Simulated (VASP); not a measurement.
Write the native input for VASP 6.6.1 that does the following.

```yaml
Task: electric field gradients
Functional: PBE
Potentials_or_basis: VASP PAW PBE potentials, release 64 (Ni)
Cutoff: 520 eV
k_mesh: 18 × 18 × 18
Occupations: fermi-dirac, width 0.08 eV
Spin: collinear spin, ferromagnetic start
Starting_moments: "[1.5] μB"
Dipole_correction: no
Further_INCAR_settings: ALGO = Normal; EDIFF = 1e-08; NBANDS = 15
```

The structure of Ni lies in POSCAR:

```
Ni
1.0
    0.0000000000      1.7770241829      1.7770241829
    1.7770241829      0.0000000000      1.7770241829
    1.7770241829      1.7770241829      0.0000000000
Ni
1
Direct
    0.0000000000      0.0000000000      0.0000000000
```

This cell differs from its parent crystal: volume scaled by 1.03.

The input as run:

INCAR

```
PREC     = Accurate       # precision mode
ENCUT    = 520            # plane-wave cutoff, eV
EDIFF    = 1E-8           # SCF threshold, eV
ISMEAR   = -1             # smearing method
SIGMA    = 0.08           # smearing width, eV
LREAL    = False          # projectors in reciprocal space
LASPH    = True           # aspherical terms in the spheres
NELM     = 150            # most SCF steps
ALGO     = Normal         # electronic algorithm
ISIF     = 2              # what is computed and relaxed
LWAVE    = False          # write WAVECAR
LCHARG   = False          # write CHGCAR
ISPIN    = 2              # spin polarisation
MAGMOM   = 1.5            # initial moments
LORBIT   = 11             # projections on sites
LMAXMIX  = 4              # l up to which the mixer works
GGA      = PE             # functional
LEFG     = True         
NBANDS   = 15             # bands
```

KPOINTS

```
regular mesh
0
Gamma
  18 18 18
```

Potentials or basis: VASP PAW PBE potentials, release 64 (Ni).

The run is started by

```sh
$ cat potpaw_PBE.64/Ni/POTCAR > POTCAR
$ mpirun -np 1 vasp_std > vasp.out
```

Results of the run:

```yaml
Pressure: -5.4 GPa
Net_moment: 0.62 μB per cell
Site_moments: Ni +0.64 μB
Valence_electrons_inside_the_program's_atomic_spheres: Ni 9.26
```

Caveat: without QUAD_EFG the Cq values of the log hold for a quadrupole moment of 1 mb, not for the nuclei.

Wall time 45 s on 1 thread of Intel(R) Xeon(R) Platinum 8559C (Emerald Rapids), with other jobs on the host, peak memory 0.16 GiB.
